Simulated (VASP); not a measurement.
# K2TeBr5 (P1) in VASP: single point with PBE

Aim: the single point of K2TeBr5 with PBE.

Everything below comes from runs of VASP 6.6.1. Logs are shortened: lines on timing, memory, paths and dates and some standing lists are left out, and cuts for length are marked.

## Step 1: The cell of the first run

The typed cell holds 8 atoms: a = 7.686 Å, b = 7.686 Å, c = 7.686 Å, α = 60.00°, β = 60.00°, γ = 60.00°.

## Step 2: Single point, PBE

File INCAR:

```
PREC = Accurate
ENCUT = 400
EDIFF = 1E-6
ISMEAR = 1
SIGMA = 0.15
LREAL = F
LASPH = T
NELM = 120
ALGO = Normal
ISIF = 2
LWAVE = F
LCHARG = F
GGA = PE
NBANDS = 40
GGA_COMPAT = F
```

File KPOINTS:

```
Automatic mesh
0
Gamma
  2 2 2
```

File POSCAR:

```
K2TeBr5
1.0
    0.0000000000      5.4349690000      5.4349690000
    5.4349690000      0.0000000000      5.4349690000
    5.4349690000      5.4349690000      0.0000000000
Br Te K
5 1 2
Direct
    0.8000955479      0.2863962058      0.2144222902
    0.1891200299      0.6522748336      0.3451648942
    0.2316022410      0.7383515895      0.7626313968
    0.3237250295      0.1884788119      0.7552174631
    0.6800143662      0.8568185026      0.1952437999
    0.0124948275      0.0119220551     -0.0131820439
    0.2434044242      0.2792498908      0.2146984647
    0.7701849817      0.7442954136      0.7679814733
```

Potentials or basis: VASP PAW PBE potentials, release 64 (Br, Te, K_sv).

Command:

```
$ cat potpaw_PBE.64/Br/POTCAR potpaw_PBE.64/Te/POTCAR potpaw_PBE.64/K_sv/POTCAR > POTCAR
$ mpirun -np 1 vasp_std > vasp.out
```

OUTCAR:

```text
PREC = Accurate
   ENCUT = 400
   EDIFF = 1E-6
   ISMEAR = 1
   LREAL = F
   LASPH = T
   NELM = 120
   ISIF = 2
   GGA = PE

 ion  position               nearest neighbor table
   1  0.800  0.286  0.214-   6 2.75
   2  0.189  0.652  0.345-   6 3.07   7 3.27
   3  0.232  0.738  0.763-   6 2.72
   4  0.324  0.188  0.755-   6 2.70
   5  0.680  0.857  0.195-   6 2.75
   6  0.012  0.012  0.987-   4 2.70   3 2.72   5 2.75   1 2.75   2 3.07
   7  0.243  0.279  0.215-   2 3.27
   8  0.770  0.744  0.768-

  LATTYP: Found a face centered cubic cell.
 ALAT       =    10.8699380000

  Lattice vectors:

 A1 = (   0.0000000000,   5.4349690000,   5.4349690000)
 A2 = (   5.4349690000,   0.0000000000,   5.4349690000)
 A3 = (   5.4349690000,   5.4349690000,   0.0000000000)

Analysis of symmetry for initial positions (statically):
=====================================================================
 Subroutine PRICEL returns:
 Original cell was already a primitive cell.

 Routine SETGRP: Setting up the symmetry group for a
 face centered cubic supercell.

 Subroutine GETGRP returns: Found  1 space group operations
 (whereof  1 operations were pure point group operations)
 out of a pool of 48 trial point group operations.

The static configuration has the point symmetry C_1 .

Analysis of symmetry for dynamics (positions and initial velocities):
=====================================================================
 Subroutine PRICEL returns:
 Original cell was already a primitive cell.

 Routine SETGRP: Setting up the symmetry group for a
 face centered cubic supercell.

 Subroutine GETGRP returns: Found  1 space group operations
 (whereof  1 operations were pure point group operations)
 out of a pool of 48 trial point group operations.

The dynamic configuration has the point symmetry C_1 .

 Subroutine INISYM returns: Found  1 space group operations
 (whereof  1 operations are pure point group operations),
 and found     1 'primitive' translations

----------------------------------------------------------------------------------------

                                     Primitive cell

  volume of cell :     321.0859

  direct lattice vectors                    reciprocal lattice vectors
     0.000000000  5.434969000  5.434969000    -0.091996845  0.091996845  0.091996845
     5.434969000  0.000000000  5.434969000     0.091996845 -0.091996845  0.091996845
     5.434969000  5.434969000  0.000000000     0.091996845  0.091996845 -0.091996845

  length of vectors
     7.686206871  7.686206871  7.686206871     0.159343209  0.159343209  0.159343209

  position of ions in fractional coordinates (direct lattice)
     0.800095548  0.286396206  0.214422290
     0.189120030  0.652274834  0.345164894
     0.231602241  0.738351589  0.762631397
     0.323725029  0.188478812  0.755217463
     0.680014366  0.856818503  0.195243800
     0.012494827  0.011922055  0.986817956
     0.243404424  0.279249891  0.214698465
     0.770184982  0.744295414  0.767981473

  ion indices of the primitive-cell ions
   primitive index   ion index
                 1           1
                 2           2
                 3           3
                 4           4
                 5           5
                 6           6
                 7           7
                 8           8

----------------------------------------------------------------------------------------

 KPOINTS: Automatic mesh

Automatic generation of k-mesh.
 Grid dimensions read from file:
 generate k-points for:    2    2    2

 Generating k-lattice:

  Cartesian coordinates                     Fractional coordinates (reciprocal lattice)
    -0.045998422  0.045998422  0.045998422     0.500000000  0.000000000  0.000000000
     0.045998422 -0.045998422  0.045998422     0.000000000  0.500000000  0.000000000
     0.045998422  0.045998422 -0.045998422     0.000000000  0.000000000  0.500000000

  Length of vectors
     0.079671605  0.079671605  0.079671605

  Shift w.r.t. Gamma in fractional coordinates (k-lattice)
     0.000000000  0.000000000  0.000000000

 Subroutine IBZKPT returns following result:
 ===========================================

 Found      8 irreducible k-points:

 Following reciprocal coordinates:
            Coordinates               Weight
  0.000000  0.000000  0.000000      1.000000
  0.500000  0.000000  0.000000      1.000000
  0.000000  0.500000  0.000000      1.000000
  0.000000  0.000000  0.500000      1.000000
  0.500000  0.500000  0.500000      1.000000
  0.500000  0.500000  0.000000      1.000000
  0.000000  0.500000  0.500000      1.000000
  0.500000  0.000000  0.500000      1.000000
   k-points           NKPTS =      8   k-points in BZ     NKDIM =      8   number of bands    NBANDS=     40
   number of dos      NEDOS =    301   number of ions     NIONS =      8
   total plane-waves  NPLWV = 125000
   dimension x,y,z NGX =    50 NGY =   50 NGZ =   50
   dimension x,y,z NGXF=   100 NGYF=  100 NGZF=  100
   ions per type =               5   1   2
   NGX,Y,Z   is equivalent  to a cutoff of  10.81, 10.81, 10.81 a.u.
   NGXF,Y,Z  is equivalent  to a cutoff of  21.63, 21.63, 21.63 a.u.
 SYSTEM =  unknown system
   PREC   = accura    normal or accurate (medium, high low for compatibility)
   ISTART =      0    job   : 0-new  1-cont  2-samecut
   ICHARG =      2    charge: 1-file 2-atom 10-const
   ISPIN  =      1    spin polarized calculation?
   LNONCOLLINEAR =      F non collinear calculations
   LSORBIT =      F    spin-orbit coupling
   LASPH  =      T    aspherical Exc in radial PAW
   ENCUT  =  400.0 eV  29.40 Ry    5.42 a.u.  12.53 12.53 12.53*2*pi/ulx,y,z
   NELM   =    120;   NELMIN=  2; NELMDL= -5     # of ELM steps
   EDIFF  = 0.1E-05   stopping-criterion for ELM
   LREAL  =      F    real-space projection
   EDIFFG = 0.1E-04   stopping-criterion for IOM
   NSW    =      0    number of steps for IOM
   IBRION =     -1    ionic relax: 0-MD 1-quasi-New 2-CG
   NFREE  =      0    steps in history (QN), initial steepest desc. (CG)
   ISIF   =      2    stress and relaxation
   ISYM   =      2    0-nonsym 1-usesym 2-fastsym
   POTIM  = 0.5000    time-step for ionic-motion
   TEBEG  =    0.0;   TEEND  =   0.0 temperature during run
   PSTRESS=    0.0 pullay stress
   NELECT =      59.0000    total number of electrons
   NUPDOWN=      -1.0000    fix difference up-down
   EMIN   =  10.00;   EMAX   =-10.00  energy-range for DOS
   EFERMI =   0.00;   METHOD = LEGACY
   ISMEAR =     1;   SIGMA  =   0.15  broadening in eV -4-tet -1-fermi 0-gaus
   EFERMI_NEDOS =   21; number of points for ismear=-14 and -15
   IALGO  =     38    algorithm
   IMIX   =      4    mixing-type and parameters
     AMIX     =   0.40;   BMIX     =  1.00
     AMIX_MAG =   1.60;   BMIX_MAG =  1.00
  volume/ion in A,a.u.               =      40.14       270.85
  Fermi-wavevector in a.u.,A,eV,Ry     =   0.930719  1.758803 11.785874  0.866237
  Thomas-Fermi vector in A             =   2.057137
   LORBIT       =      0    0 simple, 1 ext, 2 COOP (PROOUT), +10 PAW based schemes
   GGA     = PE    functional components
   LHFCALC =     F    Hartree Fock is set to
   AEXX    =    0.0000 exact exchange contribution
   IVDW    =     0    specifies the selected vdW correction
   LEPSILON=     F    determine dielectric tensor
   LRPA    =     F    only Hartree local field effects (RPA)
 non-spin polarized calculation
 Methfessel and Paxton  Order N= 1 SIGMA  =   0.15
  energy-cutoff  :      400.00
  volume of cell :      321.09
 maximum number of plane-waves:      5874
   NGX = 25   NGY = 25   NGZ = 25

 number of electron      59.0000000 magnetization

 Free energy of the ion-electron system (eV)
  ---------------------------------------------------
  ext. energy  EPLUGINS =         0.00000000
  ---------------------------------------------------
  free energy    TOTEN  =       -21.29308760 eV

  energy without entropy =      -21.30012553  energy(sigma->0) =      -21.29543358

 E-fermi :   0.4195     XC(G=0):  -7.0821

 val. band max:        0.3545577989   @ k =   0.0000   0.5000   0.5000
 cond. band min:       0.4820192680   @ k =   0.5000   0.5000   0.0000
 fundamental gap:      0.1274614691
 Fermi energy:         0.4195451594

 k-point     1 :       0.0000    0.0000    0.0000
  band No.  band energies     occupation
      1     -29.7162      2.00000
      2     -29.6247      2.00000
      3     -14.8467      2.00000
      4     -14.2900      2.00000
      5     -14.2338      2.00000
      6     -14.0383      2.00000
[... 32 lines left out ...]
     39       6.2544      0.00000
     40       6.5492      0.00000

 k-point     2 :       0.5000    0.0000    0.0000
  band No.  band energies     occupation
      1     -29.7162      2.00000
      2     -29.6247      2.00000
      3     -14.8088      2.00000
      4     -14.3461      2.00000
      5     -14.2397      2.00000
      6     -14.0455      2.00000
[... 32 lines left out ...]
     39       6.5556      0.00000
     40       6.6559      0.00000

 k-point     3 :       0.0000    0.5000    0.0000
  band No.  band energies     occupation
      1     -29.7162      2.00000
      2     -29.6247      2.00000
      3     -14.7898      2.00000
      4     -14.3798      2.00000
      5     -14.1929      2.00000
      6     -14.0881      2.00000
[... 32 lines left out ...]
     39       6.4809      0.00000
     40       6.5491      0.00000

 k-point     4 :       0.0000    0.0000    0.5000
  band No.  band energies     occupation
      1     -29.7162      2.00000
      2     -29.6247      2.00000
      3     -14.7884      2.00000
      4     -14.3373      2.00000
      5     -14.2358      2.00000
      6     -14.0816      2.00000
[... 32 lines left out ...]
     39       6.3708      0.00000
     40       6.5646      0.00000

 k-point     5 :       0.5000    0.5000    0.5000
  band No.  band energies     occupation
      1     -29.7162      2.00000
      2     -29.6247      2.00000
      3     -14.7920      2.00000
      4     -14.3640      2.00000
      5     -14.2206      2.00000
      6     -14.0688      2.00000
[... 32 lines left out ...]
     39       6.3353      0.00000
     40       6.5314      0.00000

 k-point     6 :       0.5000    0.5000    0.0000
  band No.  band energies     occupation
      1     -29.7162      2.00000
      2     -29.6247      2.00000
      3     -14.7432      2.00000
      4     -14.3469      2.00000
      5     -14.2610      2.00000
      6     -14.1284      2.00000
[... 32 lines left out ...]
     39       6.6197      0.00000
     40       6.8308      0.00000

 k-point     7 :       0.0000    0.5000    0.5000
  band No.  band energies     occupation
      1     -29.7162      2.00000
      2     -29.6247      2.00000
      3     -14.7680      2.00000
      4     -14.3269      2.00000
      5     -14.2341      2.00000
      6     -14.1442      2.00000
[... 32 lines left out ...]
     39       6.5887      0.00000
     40       6.7344      0.00000

 k-point     8 :       0.5000    0.0000    0.5000
  band No.  band energies     occupation
      1     -29.7162      2.00000
      2     -29.6247      2.00000
      3     -14.8288      2.00000
      4     -14.3406      2.00000
      5     -14.2550      2.00000
      6     -13.9963      2.00000
[... 32 lines left out ...]
     39       6.4965      0.00000
     40       6.7755      0.00000

------------------------ aborting loop because EDIFF is reached ----------------------------------------

  FORCE on cell =-STRESS in cart. coord.  units (eV):
  Direction    XX          YY          ZZ          XY          YZ          ZX
  --------------------------------------------------------------------------------------
  -------------------------------------------------------------------------------------
  Total        1.0669432     -0.6154470      0.6085860     -0.0843422      0.0386856      0.0802625
  in kB        5.3239097     -3.0710013      3.0367662     -0.4208568      0.1930361      0.4004995
  external PRESSURE =       1.7632249 kB  Pullay stress =       0.0000000 kB

 VOLUME and BASIS-vectors are now :
 -----------------------------------------------------------------------------
  energy-cutoff  :      400.00
  volume of cell :      321.09
      direct lattice vectors                 reciprocal lattice vectors
     0.000000000  5.434969000  5.434969000    -0.091996845  0.091996845  0.091996845
     5.434969000  0.000000000  5.434969000     0.091996845 -0.091996845  0.091996845
     5.434969000  5.434969000  0.000000000     0.091996845  0.091996845 -0.091996845

 POSITION                                       TOTAL-FORCE (eV/Angst)
 -----------------------------------------------------------------------------------
      2.72193      5.51387      5.90505        -0.007687     -0.001477      0.002135
      5.42105      2.90382      4.57295        -0.011318      0.000438     -0.008252
      8.15780      5.40363      5.27167         0.011410      0.003206      0.003503
      5.12896      5.86402      2.78381         0.006181     -0.010306     -0.009476
      5.71793      4.75700      8.35264        -0.008683     -0.000325      0.002004
      5.42812      5.43123      0.13271         0.007240      0.013192      0.013441
      2.68459      2.48977      2.84061         0.001794     -0.004342     -0.001822
      8.21918      8.35989      8.23115         0.001063     -0.000387     -0.001532
 -----------------------------------------------------------------------------------
    total drift:                               -0.000326      0.000380     -0.000197

  FREE ENERGIE OF THE ION-ELECTRON SYSTEM (eV)
  ---------------------------------------------------
  free  energy   TOTEN  =       -21.2930876027 eV

  energy  without entropy=      -21.3001255341  energy(sigma->0) =      -21.29543358
```

Wall time 1.7 min (1 thread of Intel Xeon (Emerald Rapids), shared host); peak memory 0.37 GiB.

Results:

- Free energy: -21.2931 eV
- Pressure: 0.2 GPa
- Largest force: 0.020 eV/Å
- Band gap on the k mesh: zero (an odd number of electrons rules out a gap without spin polarisation)

Forces on the atoms (eV/Å):
```
Br  -0.008 -0.001  0.002
Br  -0.011  0.000 -0.008
Br   0.011  0.003  0.004
Br   0.006 -0.010 -0.009
Br  -0.009  0.000  0.002
Te   0.007  0.013  0.013
K    0.002 -0.004 -0.002
K    0.001  0.000 -0.002
```

Caveat: the k points lie up to 0.50 Å⁻¹ apart, too coarse for converged energies and pressures of a metal; spin-orbit coupling is left out, which moves the levels of the heavy elements; an odd number of electrons without spin polarisation forces a metal; a magnetic or distorted state may lie lower.

The gap in the log of VASP goes by the Fermi energy; the results here count the filled bands.